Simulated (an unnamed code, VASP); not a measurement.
## Two plane-wave programs on SrO

The input POSCAR:

```
SrO
1.0
    0.0000000000      2.6830880189      2.6830880189
    2.6830880189      0.0000000000      2.6830880189
    2.6830880189      2.6830880189      0.0000000000
Sr O
1 1
Direct
    0.0000000000      0.0000000000      0.0000000000
    0.5000000000      0.5000000000      0.5000000000
```

INCAR.step1

```
SYSTEM = SrO
PREC = Accurate ; ENCUT = 520
ISMEAR = 0 ; SIGMA = 0.01
LREAL = .False. ; LASPH = .True.
NELM = 150 ; MAGMOM = 0 0 0 0 0 0
LSORBIT = .True. ; GGA_COMPAT = .False.
NBANDS = 28 ; GGA = PE
ALGO = Normal ; EDIFF = 1E-4
LWAVE = .True. ; LCHARG = .False.
```

Contents of INCAR.step2:

```
SYSTEM = SrO
PREC = Accurate ; ENCUT = 520
EDIFF = 1E-7 ; ISMEAR = 0
SIGMA = 0.01 ; LREAL = .False.
LASPH = .True. ; NELM = 150
ALGO = Normal ; ISIF = 2
LWAVE = .False. ; LCHARG = .True.
MAGMOM = 0 0 0 0 0 0 ; LORBIT = 11
LSORBIT = .True. ; GGA_COMPAT = .False.
LORBMOM = .True. ; METAGGA = R2SCAN
LMIXTAU = .True. ; LVHAR = .True.
NBANDS = 28 ; ISTART = 1
```

KPOINTS

```
regular mesh
0
Gamma
  8 8 8
  0 0 0
```

Input for the unnamed code:

```yaml
crystal:
  lattice:
    - [0.0, 2.6830880189, 2.6830880189]
    - [2.6830880189, 0.0, 2.6830880189]
    - [2.6830880189, 2.6830880189, 0.0]
  atoms:
    - { symbol: Sr, position: [0.0, 0.0, 0.0] }
    - { symbol: O, position: [0.5, 0.5, 0.5] }
kpoints:
  mp_grid: { grid: [8, 8, 8] }
  band_path:
    path:
      - [0.0, 0.0, 0.0]
      - [0.5, 0.0, 0.5]
      - [0.625, 0.25, 0.625]
      - [0.375, 0.375, 0.75]
      - [0.5, 0.5, 0.5]
      - [0.5, 0.25, 0.75]
    npoints: 1
hamiltonian:
  xc: r2scan
scf:
  occupations: { method: fixed }
  n_extra_bands: 8
magnetization:
  noncollinear: true
  spin_orbit: true
output:
  forces: true
  stress: true
  eigenvalues: true
```

Change from the starting cell: hydrostatic strain +4.0%.

Alike in both runs: task single point; functional r2SCAN; k mesh 8 × 8 × 8; non-collinear spin, spin-orbit coupling.

|  | VASP | unnamed code |
| --- | --- | --- |
| version | VASP 6.6.1 | unnamed code |
| potentials or method | VASP PAW PBE potentials, release 64 (Sr_sv, O) | plane waves, PAW |
| plane-wave cutoff (eV) | 520 | 500 |
| occupations | gaussian, width 0.01 eV | fixed |
| valence electrons in the cell | 16 | 16 |

The unnamed code gave:

| Quantity | Value |
| --- | --- |
| pressure (GPa) | -8.5 |

Question: Which values does VASP return?

Answer: Pressure (GPa): -8.2.

VASP's potentials were made for PBE, not for r2SCAN.

Run times:

- unnamed code: 17 s of wall time on 1 NVIDIA H100 GPU, with 2 threads of an AMD EPYC 7R13 (Zen 3).

Each run was timed once on a host shared with other jobs, which can slow it. A time includes anything else that the run computed. The unnamed code was a development build. These times show the scale of the cost.
